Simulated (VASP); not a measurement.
# SrCr (P4/mmm) in VASP: relaxation of cell and atoms with PBE

Aim: the relaxation of cell and atoms of SrCr with PBE.

Program: VASP 6.6.1. These are calculated values, not measurements. Logs are shortened: lines on timing, memory, paths and dates and some standing lists are left out, and cuts for length are marked.

### Step 1. The cell of the first run

The structure is tetragonal, space group P4/mmm (No. 123). The conventional cell has a = 3.283 Å, b = 3.283 Å, c = 4.303 Å, α = 90.00°, β = 90.00°, γ = 90.00°. Within 4.4 Å of Sr (site symmetry 4/mmm) lie 8 Cr at 3.17 Å and 6 Sr at 3.28 to 4.30 Å. Within 4.4 Å of Cr (site symmetry 4/mmm) lie 8 Sr at 3.17 Å and 6 Cr at 3.28 to 4.30 Å.

### Step 2. Relaxation of cell and atoms, PBE, collinear spin, ferromagnetic start

The input, INCAR:

```
ALGO     = Normal         # electronic algorithm
EDIFF    = 1E-7           # SCF threshold, eV
EDIFFG   = -0.04          # ionic threshold
ENCUT    = 700            # plane-wave cutoff, eV
GGA      = PE             # functional
GGA_COMPAT= F            
IBRION   = 2              # ionic algorithm
ISIF     = 3              # what is computed and relaxed
ISMEAR   = 0              # smearing method
ISPIN    = 2              # spin polarisation
LASPH    = T              # aspherical terms in the spheres
LCHARG   = F              # write CHGCAR
LMAXMIX  = 4              # l up to which the mixer works
LORBIT   = 11             # projections on sites
LREAL    = F              # projectors in reciprocal space
LWAVE    = F              # write WAVECAR
MAGMOM   = 0 4.1          # initial moments
NELM     = 200            # most SCF steps
NELMIN   = 4            
NSW      = 90             # ionic steps
PREC     = Accurate       # precision mode
SIGMA    = 0.1            # smearing width, eV
```

The input, KPOINTS:

```
k-points
0
Gamma
  6 6 4
```

The input, POSCAR:

```
SrCr
1.0
    3.2829202153      0.0000000000      0.0000000000
    0.0000000000      3.2829202153      0.0000000000
    0.0000000000      0.0000000000      4.3029704251
Sr Cr
1 1
Direct
    0.5000000000      0.5000000000      0.5000000000
    0.0000000000      0.0000000000      0.0000000000
```

Potentials or basis: VASP PAW PBE potentials, release 64 (Sr_sv, Cr_sv).

The run is started by

```sh
$ cat potpaw_PBE.64/Sr_sv/POTCAR potpaw_PBE.64/Cr_sv/POTCAR > POTCAR
$ mpirun -np 1 vasp_std > vasp.out
```

OUTCAR:

```text
EDIFF = 1E-7
   EDIFFG = -0.04
   ENCUT = 700
   GGA = PE
   IBRION = 2
   ISIF = 3
   ISMEAR = 0
   ISPIN = 2
   LASPH = T
   LORBIT = 11
   LREAL = F
   NELM = 200
   NELMIN = 4
   NSW = 90
   PREC = Accurate

 ion  position               nearest neighbor table
   1  0.500  0.500  0.500-   2 3.17   2 3.17   2 3.17   2 3.17   2 3.17   2 3.17   2 3.17   2 3.17

   2  0.000  0.000  0.000-   1 3.17   1 3.17   1 3.17   1 3.17   1 3.17   1 3.17   1 3.17   1 3.17

  LATTYP: Found a simple tetragonal cell.
 ALAT       =     3.2829202153
 C/A-ratio  =     1.3107142857

  Lattice vectors:

 A1 = (   3.2829202153,   0.0000000000,   0.0000000000)
 A2 = (   0.0000000000,   3.2829202153,   0.0000000000)
 A3 = (   0.0000000000,   0.0000000000,   4.3029704251)

Analysis of symmetry for initial positions (statically):
=====================================================================
 Subroutine PRICEL returns:
 Original cell was already a primitive cell.

 Routine SETGRP: Setting up the symmetry group for a
 simple tetragonal supercell.

 Subroutine GETGRP returns: Found 16 space group operations
 (whereof 16 operations were pure point group operations)
 out of a pool of 16 trial point group operations.

The static configuration has the point symmetry D_4h.

Analysis of symmetry for dynamics (positions and initial velocities):
=====================================================================
 Subroutine PRICEL returns:
 Original cell was already a primitive cell.

 Routine SETGRP: Setting up the symmetry group for a
 simple tetragonal supercell.

 Subroutine GETGRP returns: Found 16 space group operations
 (whereof 16 operations were pure point group operations)
 out of a pool of 16 trial point group operations.

The dynamic configuration has the point symmetry D_4h.

Analysis of structural, dynamic, and magnetic symmetry:
=====================================================================
 Subroutine PRICEL returns:
 Original cell was already a primitive cell.

 Routine SETGRP: Setting up the symmetry group for a
 simple tetragonal supercell.

 Subroutine GETGRP returns: Found 16 space group operations
 (whereof 16 operations were pure point group operations)
 out of a pool of 16 trial point group operations.

The overall configuration has the point symmetry D_4h.

 Subroutine INISYM returns: Found 16 space group operations
 (whereof 16 operations are pure point group operations),
 and found     1 'primitive' translations

----------------------------------------------------------------------------------------

                                     Primitive cell

  volume of cell :      46.3755

  direct lattice vectors                    reciprocal lattice vectors
     3.282920215  0.000000000  0.000000000     0.304606854  0.000000000  0.000000000
     0.000000000  3.282920215  0.000000000     0.000000000  0.304606854  0.000000000
     0.000000000  0.000000000  4.302970425     0.000000000  0.000000000  0.232397600

  length of vectors
     3.282920215  3.282920215  4.302970425     0.304606854  0.304606854  0.232397600

  position of ions in fractional coordinates (direct lattice)
     0.500000000  0.500000000  0.500000000
     0.000000000  0.000000000  0.000000000

  ion indices of the primitive-cell ions
   primitive index   ion index
                 1           1
                 2           2

----------------------------------------------------------------------------------------

 KPOINTS: k-points

Automatic generation of k-mesh.
 Grid dimensions read from file:
 generate k-points for:    6    6    4

 Generating k-lattice:

  Cartesian coordinates                     Fractional coordinates (reciprocal lattice)
     0.050767809  0.000000000  0.000000000     0.166666667  0.000000000  0.000000000
     0.000000000  0.050767809  0.000000000     0.000000000  0.166666667  0.000000000
     0.000000000  0.000000000  0.058099400     0.000000000  0.000000000  0.250000000

  Length of vectors
     0.050767809  0.050767809  0.058099400

  Shift w.r.t. Gamma in fractional coordinates (k-lattice)
     0.000000000  0.000000000  0.000000000

 Subroutine IBZKPT returns following result:
 ===========================================

 Found     30 irreducible k-points:

 Following reciprocal coordinates:
            Coordinates               Weight
  0.000000  0.000000  0.000000      1.000000
  0.166667  0.000000  0.000000      4.000000
  0.333333  0.000000  0.000000      4.000000
  0.500000  0.000000  0.000000      2.000000
  0.166667  0.166667  0.000000      4.000000
  0.333333  0.166667  0.000000      8.000000
[... 16 lines left out ...]
  0.333333  0.000000  0.500000      4.000000
  0.500000  0.000000  0.500000      2.000000
 [... further k-points ...]
   k-points           NKPTS =     30   k-points in BZ     NKDIM =     30   number of bands    NBANDS=     18
   number of dos      NEDOS =    301   number of ions     NIONS =      2
   total plane-waves  NPLWV =  31360
   dimension x,y,z NGX =    28 NGY =   28 NGZ =   40
   dimension x,y,z NGXF=    56 NGYF=   56 NGZF=   80
   ions per type =               1   1
   NGX,Y,Z   is equivalent  to a cutoff of  14.18, 14.18, 15.45 a.u.
   NGXF,Y,Z  is equivalent  to a cutoff of  28.36, 28.36, 30.91 a.u.
 SYSTEM =  unknown system
   PREC   = accura    normal or accurate (medium, high low for compatibility)
   ISTART =      0    job   : 0-new  1-cont  2-samecut
   ICHARG =      2    charge: 1-file 2-atom 10-const
   ISPIN  =      2    spin polarized calculation?
   LNONCOLLINEAR =      F non collinear calculations
   LSORBIT =      F    spin-orbit coupling
   LASPH  =      T    aspherical Exc in radial PAW
   ENCUT  =  700.0 eV  51.45 Ry    7.17 a.u.   7.08  7.08  9.28*2*pi/ulx,y,z
   NELM   =    200;   NELMIN=  4; NELMDL= -5     # of ELM steps
   EDIFF  = 0.1E-06   stopping-criterion for ELM
   LREAL  =      F    real-space projection
   EDIFFG = -.4E-01   stopping-criterion for IOM
   NSW    =     90    number of steps for IOM
   IBRION =      2    ionic relax: 0-MD 1-quasi-New 2-CG
   NFREE  =      1    steps in history (QN), initial steepest desc. (CG)
   ISIF   =      3    stress and relaxation
   ISYM   =      2    0-nonsym 1-usesym 2-fastsym
   POTIM  = 0.5000    time-step for ionic-motion
   TEBEG  =    0.0;   TEEND  =   0.0 temperature during run
   PSTRESS=    0.0 pullay stress
   NELECT =      24.0000    total number of electrons
   NUPDOWN=      -1.0000    fix difference up-down
   EMIN   =  10.00;   EMAX   =-10.00  energy-range for DOS
   EFERMI =   0.00;   METHOD = LEGACY
   ISMEAR =     0;   SIGMA  =   0.10  broadening in eV -4-tet -1-fermi 0-gaus
   EFERMI_NEDOS =   21; number of points for ismear=-14 and -15
   IALGO  =     38    algorithm
   IMIX   =      4    mixing-type and parameters
     AMIX     =   0.40;   BMIX     =  1.00
     AMIX_MAG =   1.60;   BMIX_MAG =  1.00
  volume/ion in A,a.u.               =      23.19       156.48
  Fermi-wavevector in a.u.,A,eV,Ry     =   1.314364  2.483787 23.504773  1.727552
  Thomas-Fermi vector in A             =   2.444622
   LORBIT       =     11    0 simple, 1 ext, 2 COOP (PROOUT), +10 PAW based schemes
   GGA     = PE    functional components
   LHFCALC =     F    Hartree Fock is set to
   AEXX    =    0.0000 exact exchange contribution
   IVDW    =     0    specifies the selected vdW correction
   LEPSILON=     F    determine dielectric tensor
   LRPA    =     F    only Hartree local field effects (RPA)
 conjugate gradient relaxation of ions
 spin polarized calculation
 Gauss-broadening in eV      SIGMA  =   0.10
  energy-cutoff  :      700.00
  volume of cell :       46.38
 maximum number of plane-waves:      1976
   NGX = 15   NGY = 15   NGZ = 19

--------------------------------------- Ionic step        1  -------------------------------------------

 number of electron      24.0000008 magnetization       3.9607862

 Free energy of the ion-electron system (eV)
  ---------------------------------------------------
  ext. energy  EPLUGINS =         0.00000000
  ---------------------------------------------------
  free energy    TOTEN  =        -8.90925642 eV

  energy without entropy =       -8.89993680  energy(sigma->0) =       -8.90459661

 E-fermi :   5.7187     XC(G=0): -10.2350

 val. band max:        5.7011604194   @ k =   0.5000   0.3333   0.2500
 cond. band min:       5.7483756986   @ k =   0.5000   0.1667   0.5000
 fundamental gap:      0.0472152791
 Fermi energy:         5.7186686277

 spin component 1

 k-point     1 :       0.0000    0.0000    0.0000
  band No.  band energies     occupation
      1     -66.8677      1.00000
      2     -38.2628      1.00000
      3     -38.2140      1.00000
      4     -38.2140      1.00000
      5     -29.3606      1.00000
      6     -11.4167      1.00000
[... 1038 lines left out ...]
--------------------------------------- Ionic step        2  -------------------------------------------

 number of electron      24.0000008 magnetization       4.6792304

 E-fermi :   4.2608     XC(G=0):  -9.2734

 val. band max:        4.2071666816   @ k =   0.5000   0.1667   0.2500
 cond. band min:       4.2663295567   @ k =   0.5000   0.1667   0.0000
 fundamental gap:      0.0591628751
 Fermi energy:         4.2608166851

 spin component 1

 k-point     1 :       0.0000    0.0000    0.0000
  band No.  band energies     occupation
      1     -68.3495      1.00000
      2     -39.7325      1.00000
      3     -39.7141      1.00000
      4     -39.7141      1.00000
      5     -31.2258      1.00000
      6     -13.2437      1.00000
[... 1068 lines left out ...]
  FREE ENERGIE OF THE ION-ELECTRON SYSTEM (eV)
  ---------------------------------------------------
  free  energy   TOTEN  =        -9.3846477726 eV

  energy  without entropy=       -9.3750379779  energy(sigma->0) =       -9.37984288

[... ionic steps 4 to 7 ...]

--------------------------------------- Ionic step        8  -------------------------------------------

 number of electron      23.9999972 magnetization       4.9817558

------------------------ aborting loop because EDIFF is reached ----------------------------------------
[... 67 lines left out ...]
--------------------------------------- Ionic step       10  -------------------------------------------

 number of electron      23.9999990 magnetization       4.9741362

 Free energy of the ion-electron system (eV)
  ---------------------------------------------------
  ext. energy  EPLUGINS =         0.00000000
  ---------------------------------------------------
  free energy    TOTEN  =        -9.50863093 eV

  energy without entropy =       -9.50379031  energy(sigma->0) =       -9.50621062

 E-fermi :   3.5993     XC(G=0):  -8.8284

 val. band max:        3.5773013562   @ k =   0.0000   0.0000   0.2500
 cond. band min:       3.6039623509   @ k =   0.5000   0.3333   0.2500
 fundamental gap:      0.0266609947
 Fermi energy:         3.5993170182

 spin component 1

 k-point     1 :       0.0000    0.0000    0.0000
  band No.  band energies     occupation
      1     -68.9601      1.00000
      2     -40.3409      1.00000
      3     -40.3409      1.00000
      4     -40.3262      1.00000
      5     -32.0316      1.00000
      6     -13.9869      1.00000
[... 1032 lines left out ...]
  FREE ENERGIE OF THE ION-ELECTRON SYSTEM (eV)
  ---------------------------------------------------
  free  energy   TOTEN  =        -9.5086309287 eV

  energy  without entropy=       -9.5037903050  energy(sigma->0) =       -9.50621062

 reached required accuracy - stopping structural energy minimisation

 total charge

# of ion       s       p       d       tot
------------------------------------------
    1        2.051   5.737   0.201   7.990
    2        2.143   5.919   3.696  11.758
--------------------------------------------------
tot          4.194  11.656   3.898  19.748

 magnetization (x)

# of ion       s       p       d       tot
------------------------------------------
    1       -0.009   0.025   0.048   0.064
    2        0.030   0.020   3.581   3.631
--------------------------------------------------
tot          0.021   0.045   3.629   3.695
```

Wall time 15 min (1 thread of Intel Xeon Platinum 8259CL at 2.50GHz (Skylake/Cascade Lake), shared host); peak memory 0.26 GiB.

What came out:

| Item | Value |
| --- | --- |
| Free energy | -9.5086 eV |
| Relaxed volume | 32.32 Å³/atom |
| Relaxed cell | a = 3.995 Å, b = 3.995 Å, c = 4.051 Å, α = 90.00°, β = 90.00°, γ = 90.00° |
| Space group after relaxing (to 0.1 Å) | Pm-3m (No. 221) |
| Energy gained by relaxing | 299.7 meV/atom |
| Ionic steps | 10 |
| Pressure after relaxing | 0.0 GPa |
| Net moment | 4.97 μB per cell |
| Site moments | Sr +0.06; Cr +3.63 μB |
| Valence electrons inside the program's atomic spheres | Sr 7.99; Cr 11.76 |

The path:
| step | energy change (eV) | largest force (eV/Å) | pressure (GPa) | volume (Å³) |
| --- | --- | --- | --- | --- |
| 1 | 0.0000 | 0.0000 | 10.98 | 46.38 |
| 2 | -0.4276 | 0.0000 | 2.50 | 57.87 |
| 3 | -0.4754 | 0.0000 | 0.11 | 63.38 |
| 4 | -0.4761 | 0.0000 | -0.14 | 64.17 |
| 5 | -0.5071 | 0.0000 | -0.26 | 64.39 |
| 6 | -0.5787 | 0.0000 | -0.22 | 64.74 |
| 7 | -0.5003 | 0.0000 | 0.51 | 63.74 |
| 8 | -0.5975 | 0.0000 | -0.03 | 64.70 |
| 9 | -0.5992 | 0.0000 | 0.07 | 64.62 |
| 10 | -0.5994 | 0.0000 | 0.05 | 64.64 |

Final structure:
```
CELL_PARAMETERS angstrom
3.99486 0.00000 0.00000
0.00000 3.99486 0.00000
0.00000 0.00000 4.05052
ATOMIC_POSITIONS crystal
Sr 0.50000 0.50000 0.50000
Cr 0.00000 0.00000 0.00000
```

Caveat: the k points lie up to 0.39 Å⁻¹ apart in the final cell; the volume moved by over 15 % at a fixed basis, so the end points are rough.
